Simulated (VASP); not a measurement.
Cu3Ag2Ir6Rh:

```xyz
12
Lattice="-3.7934 -3.8589 0.0135 0.0006 3.8448 3.9149 -3.8051 3.8840 -3.9548" Properties=species:S:1:pos:R:3 pbc="T T T"
Cu   -3.7663    1.9595   -2.0633
Cu   -3.8102   -0.0499    0.0513
Cu   -3.8003    3.9243   -0.0582
Rh   -1.9136    3.8338    2.0473
Ag   -2.0535    2.0113   -0.0156
Ag   -5.5803    1.8777   -0.0361
Ir   -5.7007    1.9517   -3.9204
Ir   -3.7909   -3.8135    0.0408
Ir   -5.5995    0.0132   -2.0594
Ir   -1.8941    0.0062    1.9136
Ir   -3.7832    5.7736   -1.9782
Ir   -3.8076    1.9277    2.0928
```

```yaml
Program: VASP 6.6.1
Task: relaxation of cell and atoms
Functional: PBE
Potentials_or_basis: VASP PAW PBE potentials, release 64 (Cu, Rh_pv, Ag, Ir)
Cutoff: 600 eV
k_mesh: 5 × 4 × 3
Occupations: gaussian, width 0.1 eV
Spin: no spin polarisation
```

At the start: pressure 0.2 GPa; volume 14.42 Å³/atom.

Question: Where does the relaxation end?

Answer: Over 8 steps the energy falls by 2.8 meV/atom and the volume is 14.44 Å³/atom (+0.2 %); space group P1 (No. 1, to 0.1 Å) before and after.

The path:
| step | energy change (eV) | largest force (eV/Å) | pressure (GPa) | volume (Å³) |
| --- | --- | --- | --- | --- |
| 1 | 0.0000 | 0.5028 | 0.23 | 173.03 |
| 2 | -0.0243 | 0.1992 | -0.50 | 173.54 |
| 3 | -0.0246 | 0.1767 | -0.56 | 173.60 |
| 4 | -0.0285 | 0.1093 | 1.12 | 172.45 |
| 5 | -0.0292 | 0.1115 | 0.59 | 172.77 |
| 6 | -0.0327 | 0.0591 | -0.11 | 173.34 |
| 7 | -0.0328 | 0.0656 | -0.02 | 173.26 |
| 8 | -0.0337 | 0.0349 | -0.02 | 173.29 |

Final structure:
```cif
data_structure
_symmetry_space_group_name_H-M 'P 1'
_symmetry_Int_Tables_number 1
_cell_length_a 5.4008
_cell_length_b 5.5086
_cell_length_c 6.7167
_cell_angle_alpha 91.326
_cell_angle_beta 90.954
_cell_angle_gamma 119.783
_cell_volume 173.29
loop_
_atom_site_label
_atom_site_type_symbol
_atom_site_fract_x
_atom_site_fract_y
_atom_site_fract_z
_atom_site_occupancy
Cu1 Cu 0.31879 0.15014 0.67337 1
Cu2 Cu 0.67816 0.33884 0.32539 1
Cu3 Cu 0.32526 0.66606 0.67422 1
Rh1 Rh 0.17796 0.84675 0.32485 1
Ag1 Ag 0.18612 0.35150 0.35387 1
Ag2 Ag 0.81453 0.64769 0.65110 1
Ir1 Ir 0.49952 0.00217 0.99940 1
Ir2 Ir 0.99691 0.00389 0.00018 1
Ir3 Ir 0.80914 0.14297 0.66721 1
Ir4 Ir 0.49847 0.49701 0.00900 1
Ir5 Ir 0.00334 0.50399 0.98749 1
Ir6 Ir 0.68035 0.85982 0.32239 1
```

Run time: the PBE cell relaxation behind this (12 atoms in its input) needed 2.2 h of wall time on one MPI rank of virtual AMD Turin. Command: `mpirun -np 1 vasp_std > vasp.out`. The host was shared with other jobs, which can slow a run.
